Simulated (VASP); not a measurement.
Here is a VASP 6.6.1 calculation.

INCAR

```
ALGO = Normal
EDIFF = 1E-6
ENCUT = 500
GGA = CA
GGA_COMPAT = F
ISIF = 2
ISMEAR = 0
LASPH = T
LCHARG = F
LREAL = F
LWAVE = F
NBANDS = 28
NELM = 120
PREC = Accurate
SIGMA = 0.02
```

The input KPOINTS:

```
k-points
0
Gamma
  4 4 4
```

File POSCAR:

```
KSrBr3
1.0
    5.7793000000      0.0000000000      0.0000000000
    0.0000000000      5.7793000000      0.0000000000
    0.0000000000      0.0000000000      5.7793000000
K Sr Br
1 1 3
Direct
    0.0000000000      0.0000000000      0.0000000000
    0.5000000000      0.5000000000      0.5000000000
    0.5000000000      0.5000000000      0.0000000000
    0.5000000000      0.0000000000      0.5000000000
    0.0000000000      0.5000000000      0.5000000000
```

Potentials or basis: VASP PAW LDA potentials, release 64 (K_sv, Sr_sv, Br).

Command:

```console
$ cat potpaw_LDA.64/K_sv/POTCAR potpaw_LDA.64/Sr_sv/POTCAR potpaw_LDA.64/Br/POTCAR > POTCAR
$ mpirun -np 1 vasp_std > vasp.out
```

Task: Estimate the pressure.

Result: 0.0 GPa.

Task: Predict the band gap on the k mesh.

Result: 3.51 eV (least direct gap 3.74 eV).

A k mesh can miss the band edges.

The LDA single point behind this (5 atoms in its input) took 38 s of wall time on one MPI rank of Intel Xeon (Emerald Rapids). The host was shared with other jobs, which can slow a run.
